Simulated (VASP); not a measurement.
# NiO2 (P-3m1) in VASP: a series of runs

The runs below take NiO2 through single point, with PBEsol.

Everything below comes from runs of VASP 6.6.1. Logs are shortened: lines on timing, memory, paths and dates and some standing lists are left out, and cuts for length are marked.

### 1 The cell of the first run

The structure is trigonal, space group P-3m1 (No. 164). Conventional cell: a = 2.748 Å, b = 2.748 Å, c = 5.104 Å, α = 90.00°, β = 90.00°, γ = 120.00°. Ni (site symmetry -3m) has 6 O at 1.85 Å within 2.5 Å. Within 2.5 Å of O (site symmetry 3m) lie 3 Ni at 1.85 Å and 3 O at 2.49 Å.

### 2 Single point, PBEsol (11.13 Å³/atom, c/a of the conventional cell at fixed volume 1.8576)

INCAR

```
PREC = Accurate
ENCUT = 700
EDIFF = 1E-6
ISMEAR = 0
SIGMA = 0.05
LREAL = False
LASPH = True
NELM = 120
ALGO = Normal
ISIF = 2
LWAVE = False
LCHARG = False
GGA = PS
NBANDS = 22
GGA_COMPAT = False
```

KPOINTS

```
Automatic mesh
0
Gamma
  12 12 6
```

POSCAR

```
NiO2
1.0
    2.7478231521      0.0000000000      0.0000000000
   -1.3739115761      2.3796846548      0.0000000000
    0.0000000000      0.0000000000      5.1043562873
Ni O
1 2
Direct
    0.0000000000      0.0000000000      0.5000000000
    0.6666666667      0.3333333333      0.6876599244
    0.3333333333      0.6666666667      0.3123400756
```

Potentials or basis: VASP PAW PBE potentials, release 64 (Ni_sv_GW, O).

On the command line:

```bash
> cat potpaw_PBE.64/Ni_sv_GW/POTCAR potpaw_PBE.64/O/POTCAR > POTCAR
> mpirun -np 1 vasp_std > vasp.out
```

OUTCAR:

```text
PREC = Accurate
   ENCUT = 700
   EDIFF = 1E-6
   ISMEAR = 0
   LREAL = False
   LASPH = True
   NELM = 120
   ISIF = 2
   GGA = PS

 ion  position               nearest neighbor table
   1  0.000  0.000  0.500-   2 1.85   3 1.85   2 1.85   3 1.85   2 1.85   3 1.85
   2  0.667  0.333  0.688-   1 1.85   1 1.85   1 1.85
   3  0.333  0.667  0.312-   1 1.85   1 1.85   1 1.85

  LATTYP: Found a hexagonal cell.
 ALAT       =     2.7478231521
 C/A-ratio  =     1.8576000000

  Lattice vectors:

 A1 = (   2.7478231521,   0.0000000000,   0.0000000000)
 A2 = (  -1.3739115761,   2.3796846548,   0.0000000000)
 A3 = (   0.0000000000,   0.0000000000,   5.1043562873)

Analysis of symmetry for initial positions (statically):
=====================================================================
 Subroutine PRICEL returns:
 Original cell was already a primitive cell.

 Routine SETGRP: Setting up the symmetry group for a
 hexagonal supercell.

 Subroutine GETGRP returns: Found 12 space group operations
 (whereof 12 operations were pure point group operations)
 out of a pool of 24 trial point group operations.

The static configuration has the point symmetry D_3d.

Analysis of symmetry for dynamics (positions and initial velocities):
=====================================================================
 Subroutine PRICEL returns:
 Original cell was already a primitive cell.

 Routine SETGRP: Setting up the symmetry group for a
 hexagonal supercell.

 Subroutine GETGRP returns: Found 12 space group operations
 (whereof 12 operations were pure point group operations)
 out of a pool of 24 trial point group operations.

The dynamic configuration has the point symmetry D_3d.

 Subroutine INISYM returns: Found 12 space group operations
 (whereof 12 operations are pure point group operations),
 and found     1 'primitive' translations

----------------------------------------------------------------------------------------

                                     Primitive cell

  volume of cell :      33.3771

  direct lattice vectors                    reciprocal lattice vectors
     2.747823152  0.000000000  0.000000000     0.363924439  0.210111873  0.000000000
    -1.373911576  2.379684655  0.000000000     0.000000000  0.420223746  0.000000000
     0.000000000  0.000000000  5.104356287     0.000000000  0.000000000  0.195911089

  length of vectors
     2.747823152  2.747823152  5.104356287     0.420223746  0.420223746  0.195911089

  position of ions in fractional coordinates (direct lattice)
     0.000000000  0.000000000  0.500000000
     0.666666667  0.333333333  0.687659924
     0.333333333  0.666666667  0.312340076

  ion indices of the primitive-cell ions
   primitive index   ion index
                 1           1
                 2           2
                 3           3

----------------------------------------------------------------------------------------

 KPOINTS: Automatic mesh

Automatic generation of k-mesh.
 Grid dimensions read from file:
 generate k-points for:   12   12    6

 Generating k-lattice:

  Cartesian coordinates                     Fractional coordinates (reciprocal lattice)
     0.030327037  0.017509323  0.000000000     0.083333333  0.000000000  0.000000000
     0.000000000  0.035018646  0.000000000     0.000000000  0.083333333  0.000000000
     0.000000000  0.000000000  0.032651848     0.000000000  0.000000000  0.166666667

  Length of vectors
     0.035018646  0.035018646  0.032651848

  Shift w.r.t. Gamma in fractional coordinates (k-lattice)
     0.000000000  0.000000000  0.000000000

 Subroutine IBZKPT returns following result:
 ===========================================

 Found    100 irreducible k-points:

 Following reciprocal coordinates:
            Coordinates               Weight
  0.000000  0.000000  0.000000      1.000000
  0.083333 -0.000000  0.000000      6.000000
  0.166667 -0.000000  0.000000      6.000000
  0.250000 -0.000000  0.000000      6.000000
  0.333333 -0.000000  0.000000      6.000000
  0.416667  0.000000  0.000000      6.000000
[... 16 lines left out ...]
  0.166667 -0.000000  0.166667      6.000000
  0.000000  0.166667  0.166667      6.000000
 [... further k-points ...]
   k-points           NKPTS =    100   k-points in BZ     NKDIM =    100   number of bands    NBANDS=     22
   number of dos      NEDOS =    301   number of ions     NIONS =      3
   total plane-waves  NPLWV =  27648
   dimension x,y,z NGX =    24 NGY =   24 NGZ =   48
   dimension x,y,z NGXF=    48 NGYF=   48 NGZF=   96
   ions per type =               1   2
   NGX,Y,Z   is equivalent  to a cutoff of  14.52, 14.52, 15.63 a.u.
   NGXF,Y,Z  is equivalent  to a cutoff of  29.04, 29.04, 31.27 a.u.
 SYSTEM =  unknown system
   PREC   = accura    normal or accurate (medium, high low for compatibility)
   ISTART =      0    job   : 0-new  1-cont  2-samecut
   ICHARG =      2    charge: 1-file 2-atom 10-const
   ISPIN  =      1    spin polarized calculation?
   LNONCOLLINEAR =      F non collinear calculations
   LSORBIT =      F    spin-orbit coupling
   LASPH  =      T    aspherical Exc in radial PAW
   ENCUT  =  700.0 eV  51.45 Ry    7.17 a.u.   5.93  5.93 11.01*2*pi/ulx,y,z
   NELM   =    120;   NELMIN=  2; NELMDL= -5     # of ELM steps
   EDIFF  = 0.1E-05   stopping-criterion for ELM
   LREAL  =      F    real-space projection
   EDIFFG = 0.1E-04   stopping-criterion for IOM
   NSW    =      0    number of steps for IOM
   IBRION =     -1    ionic relax: 0-MD 1-quasi-New 2-CG
   NFREE  =      0    steps in history (QN), initial steepest desc. (CG)
   ISIF   =      2    stress and relaxation
   ISYM   =      2    0-nonsym 1-usesym 2-fastsym
   POTIM  = 0.5000    time-step for ionic-motion
   TEBEG  =    0.0;   TEEND  =   0.0 temperature during run
   PSTRESS=    0.0 pullay stress
   NELECT =      30.0000    total number of electrons
   NUPDOWN=      -1.0000    fix difference up-down
   EMIN   =  10.00;   EMAX   =-10.00  energy-range for DOS
   EFERMI =   0.00;   METHOD = LEGACY
   ISMEAR =     0;   SIGMA  =   0.05  broadening in eV -4-tet -1-fermi 0-gaus
   EFERMI_NEDOS =   21; number of points for ismear=-14 and -15
   IALGO  =     38    algorithm
   IMIX   =      4    mixing-type and parameters
     AMIX     =   0.40;   BMIX     =  1.00
     AMIX_MAG =   1.60;   BMIX_MAG =  1.00
  volume/ion in A,a.u.               =      11.13        75.08
  Fermi-wavevector in a.u.,A,eV,Ry     =   1.579909  2.985596 33.961690  2.496114
  Thomas-Fermi vector in A             =   2.680217
   LORBIT       =      0    0 simple, 1 ext, 2 COOP (PROOUT), +10 PAW based schemes
   GGA     = PS    functional components
   LHFCALC =     F    Hartree Fock is set to
   AEXX    =    0.0000 exact exchange contribution
   IVDW    =     0    specifies the selected vdW correction
   LEPSILON=     F    determine dielectric tensor
   LRPA    =     F    only Hartree local field effects (RPA)
 non-spin polarized calculation
 Gauss-broadening in eV      SIGMA  =   0.05
  energy-cutoff  :      700.00
  volume of cell :       33.38
 maximum number of plane-waves:      1422
   NGX = 11   NGY = 11   NGZ = 23

 number of electron      30.0000010 magnetization

 Free energy of the ion-electron system (eV)
  ---------------------------------------------------
  ext. energy  EPLUGINS =         0.00000000
  ---------------------------------------------------
  free energy    TOTEN  =       -19.76752979 eV

  energy without entropy =      -19.76752979  energy(sigma->0) =      -19.76752979

 E-fermi :   1.9339     XC(G=0): -10.6182

 val. band max:        1.4157638313   @ k =   0.0833   0.0833   0.5000
 cond. band min:       2.5540599758   @ k =   0.2500  -0.0000   0.3333
 fundamental gap:      1.1382961444
 Fermi energy:         1.9338696443

 k-point     1 :       0.0000    0.0000    0.0000
  band No.  band energies     occupation
      1    -102.5026      2.00000
      2     -63.0602      2.00000
      3     -63.0602      2.00000
      4     -62.8442      2.00000
      5     -18.3484      2.00000
      6     -15.8988      2.00000
[... 14 lines left out ...]
     21      21.7373      0.00000
     22      21.7377      0.00000

 k-point     2 :       0.0833   -0.0000    0.0000
  band No.  band energies     occupation
      1    -102.5025      2.00000
      2     -63.0647      2.00000
      3     -63.0614      2.00000
      4     -62.8437      2.00000
      5     -18.2492      2.00000
      6     -15.8993      2.00000
[... 14 lines left out ...]
     21      20.8699      0.00000
     22      22.0862      0.00000

 k-point     3 :       0.1667   -0.0000    0.0000
  band No.  band energies     occupation
      1    -102.5014      2.00000
      2     -63.0765      2.00000
      3     -63.0643      2.00000
      4     -62.8420      2.00000
      5     -17.9660      2.00000
      6     -15.9042      2.00000
[... 14 lines left out ...]
     21      19.2897      0.00000
     22      21.2251      0.00000

 k-point     4 :       0.2500   -0.0000    0.0000
  band No.  band energies     occupation
      1    -102.4999      2.00000
      2     -63.0927      2.00000
      3     -63.0682      2.00000
      4     -62.8396      2.00000
      5     -17.5435      2.00000
      6     -15.9231      2.00000
[... 14 lines left out ...]
     21      17.9316      0.00000
     22      20.0740      0.00000

 k-point     5 :       0.3333   -0.0000    0.0000
  band No.  band energies     occupation
      1    -102.4983      2.00000
      2     -63.1088      2.00000
      3     -63.0720      2.00000
      4     -62.8371      2.00000
      5     -17.0578      2.00000
      6     -15.9708      2.00000
[... 417 lines left out ...]
 k-point    22 :       0.0000    0.0833    0.1667
  band No.  band energies     occupation
      1    -102.5024      2.00000
      2     -63.0647      2.00000
      3     -63.0614      2.00000
      4     -62.8436      2.00000
      5     -18.2410      2.00000
      6     -15.9146      2.00000
[... 14 lines left out ...]
     21      20.9035      0.00000
     22      22.0785      0.00000

 k-point    23 :       0.1667   -0.0000    0.1667
  band No.  band energies     occupation
      1    -102.5013      2.00000
      2     -63.0765      2.00000
      3     -63.0642      2.00000
      4     -62.8419      2.00000
      5     -17.9585      2.00000
      6     -15.9168      2.00000
[... 14 lines left out ...]
     21      19.2901      0.00000
     22      21.3539      0.00000

 k-point    24 :       0.0000    0.1667    0.1667
  band No.  band energies     occupation
      1    -102.5013      2.00000
      2     -63.0765      2.00000
      3     -63.0642      2.00000
      4     -62.8419      2.00000
      5     -17.9580      2.00000
      6     -15.9179      2.00000
[... 14 lines left out ...]
     21      19.3671      0.00000
     22      21.1541      0.00000

 [... further k-points ...]

------------------------ aborting loop because EDIFF is reached ----------------------------------------

  FORCE on cell =-STRESS in cart. coord.  units (eV):
  Direction    XX          YY          ZZ          XY          YZ          ZX
  --------------------------------------------------------------------------------------
  -------------------------------------------------------------------------------------
  Total        0.9325403      0.9325403     -0.3332473     -0.0000000      0.0000000     -0.0000000
  in kB       44.7640115     44.7640115    -15.9966143     -0.0000000      0.0000000     -0.0000000
  external PRESSURE =      24.5104696 kB  Pullay stress =       0.0000000 kB

 VOLUME and BASIS-vectors are now :
 -----------------------------------------------------------------------------
  energy-cutoff  :      700.00
  volume of cell :       33.38
      direct lattice vectors                 reciprocal lattice vectors
     2.747823152  0.000000000  0.000000000     0.363924439  0.210111873  0.000000000
    -1.373911576  2.379684655  0.000000000     0.000000000  0.420223746  0.000000000
     0.000000000  0.000000000  5.104356287     0.000000000  0.000000000  0.195911089

 POSITION                                       TOTAL-FORCE (eV/Angst)
 -----------------------------------------------------------------------------------
      0.00000      0.00000      2.55218        -0.000000      0.000000      0.000000
      1.37391      0.79323      3.51006         0.000000     -0.000000     -0.103252
     -0.00000      1.58646      1.59430         0.000000      0.000000      0.103252
 -----------------------------------------------------------------------------------
    total drift:                                0.000000      0.000000      0.000000

  FREE ENERGIE OF THE ION-ELECTRON SYSTEM (eV)
  ---------------------------------------------------
  free  energy   TOTEN  =       -19.7675297948 eV

  energy  without entropy=      -19.7675297948  energy(sigma->0) =      -19.76752979
```

It took 69 s on 1 thread of AMD EPYC 9R45 (Zen 5), shared host; peak memory 0.24 GiB.

What came out:

* Free energy: -19.7675 eV
* Pressure: 2.5 GPa
* Largest force: 0.103 eV/Å
* Band gap on the k mesh: 1.14 eV (least direct gap 1.34 eV)

Forces on the atoms (eV/Å):
```
Ni   0.000  0.000  0.000
O    0.000  0.000 -0.103
O    0.000  0.000  0.103
```

Stress tensor (GPa, compression positive):
```
 4.48  0.00  0.00
 0.00  4.48  0.00
 0.00  0.00 -1.60
```

Caveat: the cell differs from its parent crystal (c/a of the conventional cell at fixed volume 1.8576); the stress differs along the axes, from -2 to 4 GPa; the PAW data sets were made with another functional, which shifts forces and pressure a little; the run has no spin polarisation.

### 3 Single point, PBEsol

INCAR

```
PREC = Accurate
ENCUT = 700
EDIFF = 1E-6
ISMEAR = 0
SIGMA = 0.05
LREAL = F
LASPH = T
NELM = 120
ALGO = Normal
ISIF = 2
LWAVE = F
LCHARG = F
GGA = PS
NBANDS = 22
GGA_COMPAT = F
```

KPOINTS

```
regular mesh
0
Gamma
  12 12 6
```

POSCAR

```
NiO2
1.0
    2.7478231521      0.0000000000      0.0000000000
   -1.3739115761      2.3796846548      0.0000000000
    0.0000000000      0.0000000000      5.1043562873
Ni O
1 2
Direct
    0.0000000000      0.0000000000      0.5000000000
    0.6666666667      0.3333333333      0.6750910825
    0.3333333333      0.6666666667      0.3249089175
```

Potentials or basis: VASP PAW PBE potentials, release 64 (Ni_sv_GW, O).

On the command line:

```bash
> cat potpaw_PBE.64/Ni_sv_GW/POTCAR potpaw_PBE.64/O/POTCAR > POTCAR
> mpirun -np 1 vasp_std > vasp.out
```

OUTCAR:

```text
PREC = Accurate
   ENCUT = 700
   EDIFF = 1E-6
   ISMEAR = 0
   LREAL = F
   LASPH = T
   NELM = 120
   ISIF = 2
   GGA = PS

 ion  position               nearest neighbor table
   1  0.000  0.000  0.500-   2 1.82   3 1.82   2 1.82   3 1.82   2 1.82   3 1.82
   2  0.667  0.333  0.675-   1 1.82   1 1.82   1 1.82
   3  0.333  0.667  0.325-   1 1.82   1 1.82   1 1.82

  LATTYP: Found a hexagonal cell.
 ALAT       =     2.7478231521
[... 794 lines left out ...]

  FORCE on cell =-STRESS in cart. coord.  units (eV):
  Direction    XX          YY          ZZ          XY          YZ          ZX
  --------------------------------------------------------------------------------------
  -------------------------------------------------------------------------------------
  Total        2.7182046      2.7182046      1.9898793     -0.0000000     -0.0000000     -0.0000000
  in kB      130.4798817    130.4798817     95.5186455     -0.0000000     -0.0000000     -0.0000000
  external PRESSURE =     118.8261363 kB  Pullay stress =       0.0000000 kB

 VOLUME and BASIS-vectors are now :
 -----------------------------------------------------------------------------
  energy-cutoff  :      700.00
  volume of cell :       33.38
      direct lattice vectors                 reciprocal lattice vectors
     2.747823152  0.000000000  0.000000000     0.363924439  0.210111873  0.000000000
    -1.373911576  2.379684655  0.000000000     0.000000000  0.420223746  0.000000000
     0.000000000  0.000000000  5.104356287     0.000000000  0.000000000  0.195911089

 POSITION                                       TOTAL-FORCE (eV/Angst)
 -----------------------------------------------------------------------------------
      0.00000      0.00000      2.55218        -0.000000     -0.000000      0.000000
      1.37391      0.79323      3.44591        -0.000000     -0.000000      1.235232
     -0.00000      1.58646      1.65845         0.000000      0.000000     -1.235232
 -----------------------------------------------------------------------------------
    total drift:                               -0.000000      0.000000     -0.000000

  FREE ENERGIE OF THE ION-ELECTRON SYSTEM (eV)
  ---------------------------------------------------
  free  energy   TOTEN  =       -19.6968253289 eV

  energy  without entropy=      -19.6968253289  energy(sigma->0) =      -19.69682533
```

OSZICAR:

```text
N       E                     dE             d eps       ncg     rms          rms(c)
DAV:   1     0.341474717663E+03    0.34147E+03   -0.22251E+04  7188   0.500E+03
DAV:   2    -0.100772860946E+02   -0.35155E+03   -0.33214E+03  7044   0.105E+03
DAV:   3    -0.327798818911E+02   -0.22703E+02   -0.22480E+02  7186   0.285E+02
DAV:   4    -0.333726849114E+02   -0.59280E+00   -0.59226E+00  6134   0.302E+01
DAV:   5    -0.333925912286E+02   -0.19906E-01   -0.19892E-01  5928   0.496E+00    0.290E+01
DAV:   6    -0.382399614186E+02   -0.48474E+01   -0.23879E+02  6442   0.750E+02    0.358E+01
DAV:   7    -0.197934776012E+02    0.18446E+02   -0.71626E+01  6966   0.638E+02    0.639E+00
DAV:   8    -0.197308777541E+02    0.62600E-01   -0.31745E+00  7220   0.428E+01    0.306E+00
DAV:   9    -0.196965042328E+02    0.34374E-01   -0.10608E-01  7518   0.156E+01    0.919E-01
DAV:  10    -0.196969265467E+02   -0.42231E-03   -0.94296E-03  6514   0.304E+00    0.128E-01
DAV:  11    -0.196969865311E+02   -0.59984E-04   -0.14642E-03  6760   0.279E+00    0.136E-01
DAV:  12    -0.196968357270E+02    0.15080E-03   -0.12258E-03  6928   0.262E+00    0.345E-02
DAV:  13    -0.196968343895E+02    0.13375E-05   -0.19349E-04  7212   0.984E-01    0.310E-02
DAV:  14    -0.196968254545E+02    0.89350E-05   -0.56451E-05  6900   0.554E-01    0.565E-03
DAV:  15    -0.196968253289E+02    0.12562E-06   -0.11497E-06  3878   0.351E-02
   1 F= -.19696825E+02 E0= -.19696825E+02  d E =-.250025E-28
```

Wall time 67 s (1 thread of AMD EPYC 9R45 (Zen 5), shared host); peak memory 0.24 GiB.

Results:

| Quantity | Value |
| --- | --- |
| Free energy | -19.6968 eV |
| Pressure | 11.9 GPa |
| Largest force | 1.235 eV/Å |
| Band gap on the k mesh | 1.17 eV (least direct gap 1.48 eV) |

Forces in eV/Å, atoms in the order of the input:
```
Ni   0.000  0.000  0.000
O    0.000  0.000  1.235
O    0.000  0.000 -1.235
```

Levels at points of the mesh, in eV from the valence-band top:
```tsv
k point	band 12	band 13	band 14	band 15	band 16	band 17	band 18	band 19
(0.00, 0.00, 0.00)	-1.32	-1.27	-1.27	-0.22	2.52	2.52	7.58	11.20
(0.50, 0.00, 0.00)	-2.09	-1.94	-1.79	-1.08	1.75	2.41	12.63	13.22
(0.00, 0.00, 0.50)	-1.94	-1.28	-1.28	-0.04	2.53	2.53	9.16	10.08
(0.50, 0.00, 0.50)	-1.94	-1.86	-1.80	-1.12	1.75	2.39	11.91	13.01
```

Caveat: the cell differs from its parent crystal (atoms shifted along a free coordinate, c/a of the conventional cell at fixed volume 1.8576); the cell stands under pressure; the PAW data sets were made with another functional, which shifts forces and pressure a little; the run has no spin polarisation. Spin polarisation is off, so any magnetic state and its effect on volume and gap are missing.

[end of part 1 of 2]
